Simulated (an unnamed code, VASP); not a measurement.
MgBr3: VASP beside the unnamed code

```
Mg Br
1.0
     4.70180    0.00000    0.00000
     0.00000    4.70180    0.00000
     0.00000    0.00000    4.65348
Mg Br
1 3
Direct
  0.00000 0.00000 0.00000
  0.00000 0.50000 0.50000
  0.50000 0.00000 0.50000
  0.50000 0.50000 0.00000
```

Alike in both runs: task relaxation of cell and atoms; functional PBE; k mesh 10 × 10 × 10; occupations gaussian, width 0.1 eV; no spin polarisation.

|  | VASP | unnamed code |
| --- | --- | --- |
| version | VASP 6.6.1 | unnamed code |
| potentials or method | VASP PAW PBE potentials, release 64 (Mg, Br) | scalar-relativistic, plane waves, PAW |
| plane-wave cutoff (eV) | 600 | 420 |
| valence electrons in the cell | 23 | 31 |

The unnamed code gave:

| Item | Value |
| --- | --- |
| gap on the k mesh at the Fermi level, each at its own relaxed structure (eV) | none |
| relaxed volume (Å³/atom) | 26.09 |
| relaxed length of the cell vector where the two differ most in proportion (Å) | 4.115 |

Task: Which values does VASP return?

Result: gap on the k mesh at the Fermi level, each at its own relaxed structure (eV): none; relaxed volume (Å³/atom): 26.04; relaxed length of the cell vector where the two differ most in proportion (Å): 4.108.

A gap of «none» marks a metal or a gap that the smearing closes. VASP's potentials hold 23 valence electrons a cell and the unnamed code's 31, so a difference there can come from the potentials and not from the codes.

How long it took:

- unnamed code: 86 s of wall time on 1 thread of an Arm Neoverse V2, started by `dft run input.yaml --threads 1 --pin off --max-ram 2560MiB --backend cpu --events-out ev --progress --plain --runs-dir out`.

Each run was timed once on a shared host, so it is rough. The unnamed code's time covers its whole relaxation, of 8 steps. The unnamed code was a development build. These times show the scale of the cost.
